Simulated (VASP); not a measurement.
Input of a VASP 6.6.1 run:

Contents of INCAR:

```
SYSTEM = Ru
PREC = Accurate
ENCUT = 500
EDIFF = 1E-6
ISMEAR = 0
SIGMA = 0.1
LREAL = .FALSE.
LASPH = .TRUE.
NELM = 120
ALGO = Normal
ISIF = 2
LWAVE = .FALSE.
LCHARG = .FALSE.
GGA = PE
IVDW = 12
NBANDS = 21
GGA_COMPAT = .FALSE.
```

KPOINTS

```
regular mesh
0
G
  18 18 10
  0 0 0
```

POSCAR

```
Ru
1.0
    2.6975000543      0.0000000000      0.0000000000
   -1.3487500271      2.3361035737      0.0000000000
    0.0000000000      0.0000000000      4.2658172190
Ru
2
Direct
    0.3333333333      0.6666666667      0.2500000000
    0.6666666667      0.3333333333      0.7500000000
```

Potentials or basis: VASP PAW PBE potentials, release 64 (Ru_pv).

The run is started by

```bash
$ cat potpaw_PBE.64/Ru_pv/POTCAR > POTCAR
$ mpirun -np 1 vasp_std > vasp.out
```

**Question.** Estimate the pressure.

**Answer.** 0.0 GPa.

**Question.** Estimate the dispersion energy per atom.

**Answer.** -0.631 eV.

**Question.** What does it give for the band gap on the k mesh?

**Answer.** Zero (bands 14 and 15 overlap by 3.18 eV).

The PBE+D3(BJ) single point behind this (2 atoms in its input) took 46 s of wall time on one MPI rank of Intel Xeon 8481C. The host was shared, so the time is rough.
